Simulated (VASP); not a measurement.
Here is a VASP 6.6.1 calculation.

File INCAR:

```
SYSTEM = HfS2
PREC = Accurate
ENCUT = 400
EDIFF = 1E-6
ISMEAR = 0
SIGMA = 0.05
LREAL = .FALSE.
LASPH = .TRUE.
NELM = 120
ALGO = Normal
ISIF = 2
LWAVE = .FALSE.
LCHARG = .FALSE.
LDIPOL = .TRUE.
IDIPOL = 3
DIPOL = 0.5 0.5 0.398
GGA = PE
IVDW = 12
NBANDS = 31
GGA_COMPAT = .FALSE.
NELMDL = -8
```

File KPOINTS:

```
Automatic mesh
0
G
  9 9 1
  0 0 0
```

POSCAR

```
HfS2
1.0
    3.6184391131      0.0000000000      0.0000000000
   -1.8092195565      3.1336601940      0.0000000000
    0.0000000000      0.0000000000     23.3221817532
Hf S
2 4
Direct
    0.0000000000      0.0000000000      0.2553597044
    0.3333333333     -0.3333333333      0.5405427523
    0.3333333333      0.6666666667      0.3177700506
    0.6666666667      0.3333333333      0.1929493582
    0.6666666667      0.3333333333      0.6029530986
    1.0000000000      0.0000000000      0.4781324061
```

Potentials or basis: VASP PAW PBE potentials, release 64 (Hf_pv, S).

Run with:

```console
$ cat potpaw_PBE.64/Hf_pv/POTCAR potpaw_PBE.64/S/POTCAR > POTCAR
$ mpirun -np 1 vasp_std > vasp.out
```

Estimate the band gap on the k mesh.

1.19 eV (least direct gap 2.07 eV).

Estimate the largest force.

0.073 eV/Å.

Forces on the atoms (eV/Å):
```
Hf   0.000  0.000  0.040
Hf   0.000  0.000 -0.040
S    0.000  0.000 -0.006
S    0.000  0.000  0.073
S    0.000  0.000 -0.073
S    0.000  0.000  0.006
```

Caveat: the cell differs from its parent crystal (layers slid over each other); spin-orbit coupling is left out, which moves the levels of the heavy elements.

The PBE+D3(BJ) single point behind this (6 atoms in its input) needed 1.9 min (wall time) on one MPI rank of Intel Xeon (Emerald Rapids). The host was shared with other jobs.
